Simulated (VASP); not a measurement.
Nd2AlSe3, 6 atoms in the cell. It takes space group P-3m1 (No. 164, trigonal). The conventional cell has a = 5.241 Å, b = 5.241 Å, c = 6.019 Å, α = 90.00°, β = 90.00°, γ = 120.00°. Nd (site symmetry 3m) has 8 Se at 3.00 to 3.27 Å and 3 Al at 3.50 Å and 3 Nd at 3.92 Å within 4.0 Å. Al (site symmetry -3m) has 8 Se at 3.01 to 3.28 Å and 6 Nd at 3.50 Å within 4.0 Å. Within 4.0 Å of Se (site symmetry 3m) lie 5 Nd at 3.00 to 3.07 Å and 3 Al at 3.28 Å and 6 Se at 3.50 to 3.93 Å. Within 4.0 Å of Se (site symmetry -3m) lie 2 Al at 3.01 Å and 6 Nd at 3.27 Å and 6 Se at 3.50 Å. The cell was generated, and may not be a known phase.

```yaml
Program: VASP 6.6.1
Task: single point
Functional: PBE
Potentials_or_basis: VASP PAW PBE potentials, release 64 (Nd, Al, Se)
Cutoff: 690 eV
k_mesh: 6 × 6 × 4
Occupations: gaussian, width 0.1 eV
Spin: no spin polarisation
Dipole_correction: no
Second_try: not_converged
Further_INCAR_settings: ALGO = All; EDIFF = 1e-06; NBANDS = 34
```

Potentials or basis: VASP PAW PBE potentials, release 64 (Nd, Al, Se).

Launch:

```sh
$ cat potpaw_PBE.64/Nd/POTCAR potpaw_PBE.64/Al/POTCAR potpaw_PBE.64/Se/POTCAR > POTCAR
$ mpirun -np 4 vasp_std > vasp.out
```

Hardware: 4 MPI ranks on Intel(R) Xeon(R) Platinum 8259CL CPU @ 2.50GHz (Skylake/Cascade Lake), on a shared host.

Problem. Estimate the wall time of this run.

Solution. It took 17 min on 4 MPI ranks on Intel(R) Xeon(R) Platinum 8259CL CPU @ 2.50GHz (Skylake/Cascade Lake), on a shared host, peak memory 0.61 GiB a rank. Counts: scf iterations 190, k points 24.
